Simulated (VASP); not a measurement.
Wanted: the native input for a VASP 6.6.1 run.

* Task: single point
* Functional: PBE
* Potentials or basis: VASP PAW PBE potentials, release 64 (P, In_d, Bi_d)
* Cutoff: 520 eV
* k mesh: 6 × 6 × 4
* Occupations: fermi-dirac, width 0.02 eV
* Spin: non-collinear spin, zero start, spin-orbit coupling
* Starting moments: [[0.0, 0.0, 0.0], [0.0, 0.0, 0.0], [0.0, 0.0, 0.0], [0.0, 0.0, 0.0]] μB
* Dipole correction: no
* Further INCAR settings: ALGO = Normal; EDIFF = 1e-06; NBANDS = 60

The structure of In2BiP lies in POSCAR:

```
In2BiP
1.0
    4.4589491132      0.0000000000      0.0000000000
    0.0000000000      4.4589491132      0.0000000000
    0.0000000000      0.0000000000      6.3674688580
P In Bi
1 2 1
Direct
    0.0000000000      0.0000000000      0.0000000000
    0.0000000000      0.5000000000      0.7814219079
    0.5000000000      0.0000000000      0.2185780921
    0.5000000000      0.5000000000      0.5000000000
```

The input as run:

INCAR

```
SYSTEM = In2BiP
PREC = Accurate ; ENCUT = 520
EDIFF = 1E-6 ; ISMEAR = -1
SIGMA = 0.02 ; LREAL = .False.
LASPH = .True. ; NELM = 150
ALGO = Normal ; ISIF = 2
LWAVE = .False. ; LCHARG = .True.
MAGMOM = 0 0 0 0 0 0 0 0 0 0 0 0 ; LORBIT = 11
LSORBIT = .True. ; GGA_COMPAT = .False.
LORBMOM = .True. ; GGA = PE
LVHAR = .True. ; NBANDS = 60
```

KPOINTS

```
Automatic mesh
0
Gamma
  6 6 4
  0 0 0
```

Potentials or basis: VASP PAW PBE potentials, release 64 (P, In_d, Bi_d).

The run is started by

```bash
$ cat potpaw_PBE.64/P/POTCAR potpaw_PBE.64/In_d/POTCAR potpaw_PBE.64/Bi_d/POTCAR > POTCAR
$ mpirun -np 1 vasp_ncl > vasp.out
```

It gave:

The pressure is 1.8 GPa, the largest force is 0.144 eV/Å and the net moment is 0.00 μB per cell. The valence electrons inside the program's atomic spheres are P 2.47; In 11.41; Bi 12.98.

Run time: 18 min on 1 thread of Oxide Virtual Turin-like Processor (shared host), peak memory 0.69 GiB.
